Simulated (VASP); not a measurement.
Wanted: the native input for a VASP 6.6.1 run.

```
Task                   : single point
Functional             : LDA
Potentials or basis    : VASP PAW LDA potentials, release 64 (Cr_pv)
Cutoff                 : 520 eV
k mesh                 : 16 × 16 × 16
Occupations            : fermi-dirac, width 0.3 eV
Spin                   : no spin polarisation
Dipole correction      : no
Further INCAR settings : ALGO = Normal; EDIFF = 1e-06; NBANDS = 12
```

The structure of Cr lies in POSCAR:

```
Cr
1.0
   -1.3942485114      1.3942485114      1.3942485114
    1.3942485114     -1.3942485114      1.3942485114
    1.3942485114      1.3942485114     -1.3942485114
Cr
1
Direct
    0.0000000000      0.0000000000      0.0000000000
```

These files were run (other wordings do the same):

INCAR

```
SYSTEM = Cr
PREC = Accurate ; ENCUT = 520
EDIFF = 1E-6 ; ISMEAR = -1
SIGMA = 0.3 ; LREAL = .False.
LASPH = .True. ; NELM = 80
ALGO = Normal ; ISIF = 2
LWAVE = .False. ; LCHARG = .False.
GGA = CA ; NBANDS = 12
```

KPOINTS

```
regular mesh
0
Gamma
  16 16 16
  0 0 0
```

Potentials or basis: VASP PAW LDA potentials, release 64 (Cr_pv).

Command:

```sh
$ cat potpaw_LDA.64/Cr_pv/POTCAR > POTCAR
$ mpirun -np 1 vasp_std > vasp.out
```

Results of the run:

```
Pressure               : 2.4 GPa
Band gap on the k mesh : zero (band 6 reaches 14.48 eV, above the bottom of band 7 at 10.77 eV)
```

Caveat: the run has no spin polarisation.

It took 7.8 s on 1 thread of Intel(R) Xeon(R) Platinum 8488C (Sapphire Rapids) (shared host), peak memory 0.13 GiB.
